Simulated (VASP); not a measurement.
# Hf2C (Fm-3m) in VASP: further runs

Hf2C is run at these levels: LDA, PBE+D3(BJ); tasks: single point.

Program: VASP 6.6.1. These are calculated values, not measurements. Logs are shortened: lines on timing, memory, paths and dates and some standing lists are left out, and cuts for length are marked.

## Step 1: The cell of the first run

It takes space group Fm-3m (No. 225, cubic). The conventional cell has a = 5.461 Å, b = 5.461 Å, c = 5.461 Å, α = 90.00°, β = 90.00°, γ = 90.00°. Hf (site symmetry -43m) has 4 C at 2.36 Å and 6 Hf at 2.73 Å within 3.1 Å. C (site symmetry m-3m) has 8 Hf at 2.36 Å within 3.1 Å.

## Step 2: Single point, LDA

File INCAR:

```
SYSTEM = Hf2C
  PREC = Accurate
  ENCUT = 600
  EDIFF = 1E-6
  ISMEAR = 1
  SIGMA = 0.001
  LREAL = .FALSE.
  LASPH = .TRUE.
  NELM = 120
  ALGO = Normal
  ISIF = 2
  LWAVE = .FALSE.
  LCHARG = .FALSE.
  NBANDS = 19
  GGA_COMPAT = .FALSE.
```

File KPOINTS:

```
Automatic mesh
0
G
  6 6 6
  0 0 0
```

File POSCAR:

```
Hf2C
1.0
    0.0000000000      2.7303190000      2.7303190000
    2.7303190000      0.0000000000      2.7303190000
    2.7303190000      2.7303190000      0.0000000000
Hf C
2 1
Direct
    0.2500000000      0.2500000000      0.2500000000
    0.7500000000      0.7500000000      0.7500000000
    0.0000000000      0.0000000000      0.0000000000
```

Potentials or basis: VASP PAW LDA potentials, release 64 (Hf_pv, C).

The run is started by

```
$ cat potpaw_LDA.64/Hf_pv/POTCAR potpaw_LDA.64/C/POTCAR > POTCAR
$ mpirun -np 1 vasp_std > vasp.out
```

OUTCAR:

```text
SYSTEM = Hf2C
   PREC = Accurate
   ENCUT = 600
   EDIFF = 1E-6
   ISMEAR = 1
   LREAL = .FALSE.
   LASPH = .TRUE.
   NELM = 120
   ISIF = 2

 ion  position               nearest neighbor table
   1  0.250  0.250  0.250-   3 2.36   3 2.36   3 2.36   3 2.36   2 2.73   2 2.73   2 2.73   2 2.73
                             2 2.73   2 2.73
   2  0.750  0.750  0.750-   3 2.36   3 2.36   3 2.36   3 2.36   1 2.73   1 2.73   1 2.73   1 2.73
                             1 2.73   1 2.73
   3  0.000  0.000  0.000-   1 2.36   2 2.36   2 2.36   2 2.36   2 2.36   1 2.36   1 2.36   1 2.36

  LATTYP: Found a face centered cubic cell.
 ALAT       =     5.4606380000

  Lattice vectors:

 A1 = (   0.0000000000,   2.7303190000,   2.7303190000)
 A2 = (   2.7303190000,   0.0000000000,   2.7303190000)
 A3 = (   2.7303190000,   2.7303190000,   0.0000000000)

Analysis of symmetry for initial positions (statically):
=====================================================================
 Subroutine PRICEL returns:
 Original cell was already a primitive cell.

 Routine SETGRP: Setting up the symmetry group for a
 face centered cubic supercell.

 Subroutine GETGRP returns: Found 48 space group operations
 (whereof 48 operations were pure point group operations)
 out of a pool of 48 trial point group operations.

The static configuration has the point symmetry O_h .

Analysis of symmetry for dynamics (positions and initial velocities):
=====================================================================
 Subroutine PRICEL returns:
 Original cell was already a primitive cell.

 Routine SETGRP: Setting up the symmetry group for a
 face centered cubic supercell.

 Subroutine GETGRP returns: Found 48 space group operations
 (whereof 48 operations were pure point group operations)
 out of a pool of 48 trial point group operations.

The dynamic configuration has the point symmetry O_h .

 Subroutine INISYM returns: Found 48 space group operations
 (whereof 48 operations are pure point group operations),
 and found     1 'primitive' translations

----------------------------------------------------------------------------------------

                                     Primitive cell

  volume of cell :      40.7071

  direct lattice vectors                    reciprocal lattice vectors
     0.000000000  2.730319000  2.730319000    -0.183128785  0.183128785  0.183128785
     2.730319000  0.000000000  2.730319000     0.183128785 -0.183128785  0.183128785
     2.730319000  2.730319000  0.000000000     0.183128785  0.183128785 -0.183128785

  length of vectors
     3.861254159  3.861254159  3.861254159     0.317188359  0.317188359  0.317188359

  position of ions in fractional coordinates (direct lattice)
     0.250000000  0.250000000  0.250000000
     0.750000000  0.750000000  0.750000000
     0.000000000  0.000000000  0.000000000

  ion indices of the primitive-cell ions
   primitive index   ion index
                 1           1
                 2           2
                 3           3

----------------------------------------------------------------------------------------

 KPOINTS: Automatic mesh

Automatic generation of k-mesh.
 Grid dimensions read from file:
 generate k-points for:    6    6    6

 Generating k-lattice:

  Cartesian coordinates                     Fractional coordinates (reciprocal lattice)
    -0.030521464  0.030521464  0.030521464     0.166666667  0.000000000  0.000000000
     0.030521464 -0.030521464  0.030521464     0.000000000  0.166666667  0.000000000
     0.030521464  0.030521464 -0.030521464     0.000000000  0.000000000  0.166666667

  Length of vectors
     0.052864727  0.052864727  0.052864727

  Shift w.r.t. Gamma in fractional coordinates (k-lattice)
     0.000000000  0.000000000  0.000000000

 Subroutine IBZKPT returns following result:
 ===========================================

 Found     16 irreducible k-points:

 Following reciprocal coordinates:
            Coordinates               Weight
  0.000000  0.000000  0.000000      1.000000
  0.166667  0.000000  0.000000      8.000000
  0.333333  0.000000  0.000000      8.000000
  0.500000  0.000000  0.000000      4.000000
  0.166667  0.166667  0.000000      6.000000
  0.333333  0.166667  0.000000     24.000000
[... 8 lines left out ...]
 -0.333333  0.333333  0.166667     24.000000
 -0.333333  0.500000  0.166667     12.000000
   k-points           NKPTS =     16   k-points in BZ     NKDIM =     16   number of bands    NBANDS=     19
   number of dos      NEDOS =    301   number of ions     NIONS =      3
   total plane-waves  NPLWV =  32768
   dimension x,y,z NGX =    32 NGY =   32 NGZ =   32
   dimension x,y,z NGXF=    64 NGYF=   64 NGZF=   64
   ions per type =               2   1
   NGX,Y,Z   is equivalent  to a cutoff of  13.78, 13.78, 13.78 a.u.
   NGXF,Y,Z  is equivalent  to a cutoff of  27.56, 27.56, 27.56 a.u.
 SYSTEM =  Hf2C
   PREC   = accura    normal or accurate (medium, high low for compatibility)
   ISTART =      0    job   : 0-new  1-cont  2-samecut
   ICHARG =      2    charge: 1-file 2-atom 10-const
   ISPIN  =      1    spin polarized calculation?
   LNONCOLLINEAR =      F non collinear calculations
   LSORBIT =      F    spin-orbit coupling
   LASPH  =      T    aspherical Exc in radial PAW
   ENCUT  =  600.0 eV  44.10 Ry    6.64 a.u.   7.71  7.71  7.71*2*pi/ulx,y,z
   NELM   =    120;   NELMIN=  2; NELMDL= -5     # of ELM steps
   EDIFF  = 0.1E-05   stopping-criterion for ELM
   LREAL  =      F    real-space projection
   EDIFFG = 0.1E-04   stopping-criterion for IOM
   NSW    =      0    number of steps for IOM
   IBRION =     -1    ionic relax: 0-MD 1-quasi-New 2-CG
   NFREE  =      0    steps in history (QN), initial steepest desc. (CG)
   ISIF   =      2    stress and relaxation
   ISYM   =      2    0-nonsym 1-usesym 2-fastsym
   POTIM  = 0.5000    time-step for ionic-motion
   TEBEG  =    0.0;   TEEND  =   0.0 temperature during run
   PSTRESS=    0.0 pullay stress
   NELECT =      24.0000    total number of electrons
   NUPDOWN=      -1.0000    fix difference up-down
   EMIN   =  10.00;   EMAX   =-10.00  energy-range for DOS
   EFERMI =   0.00;   METHOD = LEGACY
   ISMEAR =     1;   SIGMA  =   0.00  broadening in eV -4-tet -1-fermi 0-gaus
   EFERMI_NEDOS =   21; number of points for ismear=-14 and -15
   IALGO  =     38    algorithm
   IMIX   =      4    mixing-type and parameters
     AMIX     =   0.40;   BMIX     =  1.00
     AMIX_MAG =   1.60;   BMIX_MAG =  1.00
  volume/ion in A,a.u.               =      13.57        91.57
  Fermi-wavevector in a.u.,A,eV,Ry     =   1.372741  2.594104 25.639052  1.884417
  Thomas-Fermi vector in A             =   2.498321
   LORBIT       =      0    0 simple, 1 ext, 2 COOP (PROOUT), +10 PAW based schemes
   GGA     = CA    functional components
   LHFCALC =     F    Hartree Fock is set to
   AEXX    =    0.0000 exact exchange contribution
   IVDW    =     0    specifies the selected vdW correction
   LEPSILON=     F    determine dielectric tensor
   LRPA    =     F    only Hartree local field effects (RPA)
 non-spin polarized calculation
 Methfessel and Paxton  Order N= 1 SIGMA  =   0.00
  energy-cutoff  :      600.00
  volume of cell :       40.71
 maximum number of plane-waves:      1380
   NGX = 15   NGY = 15   NGZ = 15

 number of electron      23.9999999 magnetization

 Free energy of the ion-electron system (eV)
  ---------------------------------------------------
  ext. energy  EPLUGINS =         0.00000000
  ---------------------------------------------------
  free energy    TOTEN  =       -31.44890079 eV

  energy without entropy =      -31.44890079  energy(sigma->0) =      -31.44890079

 E-fermi :   7.1647     XC(G=0): -12.7112

 val. band max:        7.1522019687   @ k =  -0.3333   0.3333   0.1667
 cond. band min:       7.2601840873   @ k =  -0.3333   0.3333   0.0000
 fundamental gap:      0.1079821186
 Fermi energy:         7.1647389237

 k-point     1 :       0.0000    0.0000    0.0000
  band No.  band energies     occupation
      1     -23.5593      2.00000
      2     -23.5593      2.00000
      3     -23.5593      2.00000
      4     -22.3532      2.00000
      5     -22.3532      2.00000
      6     -22.3532      2.00000
[... 11 lines left out ...]
     18      14.2977      0.00000
     19      14.2977      0.00000

 k-point     2 :       0.1667    0.0000    0.0000
  band No.  band energies     occupation
      1     -23.5179      2.00000
      2     -23.4930      2.00000
      3     -23.4930      2.00000
      4     -22.4889      2.00000
      5     -22.4505      2.00000
      6     -22.4505      2.00000
[... 11 lines left out ...]
     18      14.6341      0.00000
     19      14.9451      0.00000

 k-point     3 :       0.3333    0.0000    0.0000
  band No.  band energies     occupation
      1     -23.3840      2.00000
      2     -23.3025      2.00000
      3     -23.3025      2.00000
      4     -22.8052      2.00000
      5     -22.7025      2.00000
      6     -22.7025      2.00000
[... 11 lines left out ...]
     18      11.8040      0.00000
     19      12.3469      0.00000

 k-point     4 :       0.5000    0.0000    0.0000
  band No.  band energies     occupation
      1     -23.1699      2.00000
      2     -23.1077      2.00000
      3     -23.0311      2.00000
      4     -23.0311      2.00000
      5     -23.0044      2.00000
      6     -23.0044      2.00000
[... 231 lines left out ...]
     18      12.9634      0.00000
     19      13.1531      0.00000

 k-point    15 :      -0.3333    0.3333    0.1667
  band No.  band energies     occupation
      1     -23.8875      2.00000
      2     -23.8379      2.00000
      3     -23.0496      2.00000
      4     -23.0494      2.00000
      5     -22.2309      2.00000
      6     -22.2210      2.00000
[... 11 lines left out ...]
     18      12.0069      0.00000
     19      14.5287      0.00000

 k-point    16 :      -0.3333    0.5000    0.1667
  band No.  band energies     occupation
      1     -24.0630      2.00000
      2     -23.9029      2.00000
      3     -23.4468      2.00000
      4     -22.6239      2.00000
      5     -22.1351      2.00000
      6     -22.0555      2.00000
[... 11 lines left out ...]
     18      13.5033      0.00000
     19      13.6447      0.00000

------------------------ aborting loop because EDIFF is reached ----------------------------------------

  FORCE on cell =-STRESS in cart. coord.  units (eV):
  Direction    XX          YY          ZZ          XY          YZ          ZX
  --------------------------------------------------------------------------------------
  -------------------------------------------------------------------------------------
  Total        3.8110024      3.8110024      3.8110024      0.0000000      0.0000000      0.0000000
  in kB      149.9959851    149.9959851    149.9959851      0.0000000      0.0000000      0.0000000
  external PRESSURE =     149.9959851 kB  Pullay stress =       0.0000000 kB

 VOLUME and BASIS-vectors are now :
 -----------------------------------------------------------------------------
  energy-cutoff  :      600.00
  volume of cell :       40.71
      direct lattice vectors                 reciprocal lattice vectors
     0.000000000  2.730319000  2.730319000    -0.183128785  0.183128785  0.183128785
     2.730319000  0.000000000  2.730319000     0.183128785 -0.183128785  0.183128785
     2.730319000  2.730319000  0.000000000     0.183128785  0.183128785 -0.183128785

 POSITION                                       TOTAL-FORCE (eV/Angst)
 -----------------------------------------------------------------------------------
      1.36516      1.36516      1.36516         0.000000     -0.000000     -0.000000
      4.09548      4.09548      4.09548        -0.000000      0.000000      0.000000
      0.00000      0.00000      0.00000        -0.000000     -0.000000     -0.000000
 -----------------------------------------------------------------------------------
    total drift:                               -0.000000     -0.000000      0.000000

  FREE ENERGIE OF THE ION-ELECTRON SYSTEM (eV)
  ---------------------------------------------------
  free  energy   TOTEN  =       -31.4489007919 eV

  energy  without entropy=      -31.4489007919  energy(sigma->0) =      -31.44890079
```

It used 11 s of CPU time on 1 thread of Intel Xeon 8481C (shared host).

Results:

```
Free energy            : -31.4489 eV
Pressure               : 15.0 GPa
Band gap on the k mesh : zero (bands 12 and 13 overlap by 1.60 eV)
```

Caveat: the cell stands under pressure; spin-orbit coupling is left out, which moves the levels of the heavy elements.

## Step 3: Single point, PBE+D3(BJ)

File INCAR:

```
ALGO     = Normal         # electronic algorithm
EDIFF    = 1E-6           # SCF threshold, eV
ENCUT    = 600            # plane-wave cutoff, eV
GGA      = PE             # functional
GGA_COMPAT= False        
ISIF     = 2              # what is computed and relaxed
ISMEAR   = 1              # smearing method
ISYM     = 0            
IVDW     = 12             # dispersion correction
LASPH    = True           # aspherical terms in the spheres
LCHARG   = True           # write CHGCAR
LELF     = True           # ELF
LREAL    = False          # projectors in reciprocal space
LVHAR    = True         
LWAVE    = False          # write WAVECAR
NBANDS   = 19             # bands
NELM     = 120            # most SCF steps
PREC     = Accurate       # precision mode
SIGMA    = 0.2605         # smearing width, eV
```

File KPOINTS:

```
k-points
0
Gamma
  6 6 6
```

POSCAR is that of step 2.

Potentials or basis: VASP PAW PBE potentials, release 64 (Hf_pv, C).

The run is started by

```
$ cat potpaw_PBE.64/Hf_pv/POTCAR potpaw_PBE.64/C/POTCAR > POTCAR
$ mpirun -np 1 vasp_std > vasp.out
```

OUTCAR:

```text
EDIFF = 1E-6
   ENCUT = 600
   GGA = PE
   ISIF = 2
   ISMEAR = 1
   ISYM = 0
   IVDW = 12
   LASPH = True
   LREAL = False
   NELM = 120
   PREC = Accurate
 IVDW          = 12

 ion  position               nearest neighbor table
   1  0.250  0.250  0.250-   3 2.36   3 2.36   3 2.36   3 2.36   2 2.73   2 2.73   2 2.73   2 2.73
                             2 2.73   2 2.73
   2  0.750  0.750  0.750-   3 2.36   3 2.36   3 2.36   3 2.36   1 2.73   1 2.73   1 2.73   1 2.73
                             1 2.73   1 2.73
   3  0.000  0.000  0.000-   1 2.36   2 2.36   2 2.36   2 2.36   2 2.36   1 2.36   1 2.36   1 2.36

IMPORTANT INFORMATION: All symmetrisations will be switched off!
NOSYMM: (Re-)initialisation of all symmetry stuff for point group C_1.

----------------------------------------------------------------------------------------

                                     Primitive cell

  volume of cell :      40.7071

  direct lattice vectors                    reciprocal lattice vectors
     0.000000000  2.730319000  2.730319000    -0.183128785  0.183128785  0.183128785
     2.730319000  0.000000000  2.730319000     0.183128785 -0.183128785  0.183128785
     2.730319000  2.730319000  0.000000000     0.183128785  0.183128785 -0.183128785

  length of vectors
     3.861254159  3.861254159  3.861254159     0.317188359  0.317188359  0.317188359

  position of ions in fractional coordinates (direct lattice)
     0.250000000  0.250000000  0.250000000
     0.750000000  0.750000000  0.750000000
     0.000000000  0.000000000  0.000000000

  ion indices of the primitive-cell ions
   primitive index   ion index
                 1           1
                 2           2
                 3           3

----------------------------------------------------------------------------------------

 KPOINTS: k-points

Automatic generation of k-mesh.
 Grid dimensions read from file:
 generate k-points for:    6    6    6

 Generating k-lattice:
[... 80 lines left out ...]
   IMIX   =      4    mixing-type and parameters
     AMIX     =   0.40;   BMIX     =  1.00
     AMIX_MAG =   1.60;   BMIX_MAG =  1.00
  volume/ion in A,a.u.               =      13.57        91.57
  Fermi-wavevector in a.u.,A,eV,Ry     =   1.372741  2.594104 25.639052  1.884417
  Thomas-Fermi vector in A             =   2.498321
   LORBIT       =      0    0 simple, 1 ext, 2 COOP (PROOUT), +10 PAW based schemes
   GGA     = PE    functional components
   LHFCALC =     F    Hartree Fock is set to
   AEXX    =    0.0000 exact exchange contribution
   IVDW    =    12    specifies the selected vdW correction
   LEPSILON=     F    determine dielectric tensor
   LRPA    =     F    only Hartree local field effects (RPA)
 non-spin polarized calculation
 Methfessel and Paxton  Order N= 1 SIGMA  =   0.26
  energy-cutoff  :      600.00
  volume of cell :       40.71
 maximum number of plane-waves:      1380
   NGX = 15   NGY = 15   NGZ = 15

 number of electron      23.9999999 magnetization

 Free energy of the ion-electron system (eV)
  ---------------------------------------------------
  ext. energy  EPLUGINS =         0.00000000
  ---------------------------------------------------
  free energy    TOTEN  =       -28.27532711 eV

  energy without entropy =      -28.26528282  energy(sigma->0) =      -28.27197902

 E-fermi :   7.3289     XC(G=0): -12.5311

 val. band max:        7.2792228141   @ k =  -0.3333   0.3333   0.5000
 cond. band min:       7.3661905582   @ k =   0.3333   0.0000  -0.3333
 fundamental gap:      0.0869677440
 Fermi energy:         7.3288724435

 k-point     1 :       0.0000    0.0000    0.0000
  band No.  band energies     occupation
      1     -23.6024      2.00000
      2     -23.6024      2.00000
      3     -23.6024      2.00000
      4     -22.4168      2.00000
      5     -22.4168      2.00000
      6     -22.4168      2.00000
[... 505 lines left out ...]
      6     -22.4339      2.00000
[... 11 lines left out ...]
     18      13.6827      0.00000
     19      13.9014      0.00000

 [... further k-points ...]

------------------------ aborting loop because EDIFF is reached ----------------------------------------

 Edisp (eV)   -1.35254

 E8    (eV) :    -0.6785

  FORCE on cell =-STRESS in cart. coord.  units (eV):
  Direction    XX          YY          ZZ          XY          YZ          ZX
  --------------------------------------------------------------------------------------
  -------------------------------------------------------------------------------------
  Total       5.56090     5.56088     5.56088     0.00000     0.00000    -0.00000
  in kB     218.86971   218.86883   218.86891     0.00018     0.00002    -0.00007
  external pressure =      218.87 kB  Pullay stress =        0.00 kB

 VOLUME and BASIS-vectors are now :
 -----------------------------------------------------------------------------
  energy-cutoff  :      600.00
  volume of cell :       40.71
      direct lattice vectors                 reciprocal lattice vectors
     0.000000000  2.730319000  2.730319000    -0.183128785  0.183128785  0.183128785
     2.730319000  0.000000000  2.730319000     0.183128785 -0.183128785  0.183128785
     2.730319000  2.730319000  0.000000000     0.183128785  0.183128785 -0.183128785

 POSITION                                       TOTAL-FORCE (eV/Angst)
 -----------------------------------------------------------------------------------
      1.36516      1.36516      1.36516         0.000000     -0.000001      0.000000
      4.09548      4.09548      4.09548         0.000000      0.000001     -0.000001
      0.00000      0.00000      0.00000        -0.000000      0.000001      0.000001
 -----------------------------------------------------------------------------------
    total drift:                               -0.000000      0.000001     -0.000001

  FREE ENERGIE OF THE ION-ELECTRON SYSTEM (eV)
  ---------------------------------------------------
  free  energy   TOTEN  =       -29.6278642213 eV

  energy  without entropy=      -29.6178199269  energy(sigma->0) =      -29.62451612
```

stdout:

```text
POSCAR found type information on POSCAR HfC
 POSCAR found :  2 types and       3 ions
 scaLAPACK will be used
 LDA part: xc-table for (Slater+PW92), standard interpolation
 POSCAR, INCAR and KPOINTS ok, starting setup
 FFT: planning ... GRIDC
 FFT: planning ... GRID_SOFT
 FFT: planning ... GRID
 WAVECAR not read
 entering main loop
```

Run time: 1.8 min. Hardware: 1 thread of Intel Xeon (Emerald Rapids), shared host; peak memory 0.25 GiB.

Results:

- Free energy: -29.6279 eV
- Pressure: 21.9 GPa
- Band gap on the k mesh: zero (bands 12 and 13 overlap by 1.58 eV)
- Dispersion energy per atom: -0.451 eV

Caveat: the cell stands under pressure; spin-orbit coupling is left out, which moves the levels of the heavy elements.

The gap in the log of VASP goes by the Fermi energy; the results here count the filled bands.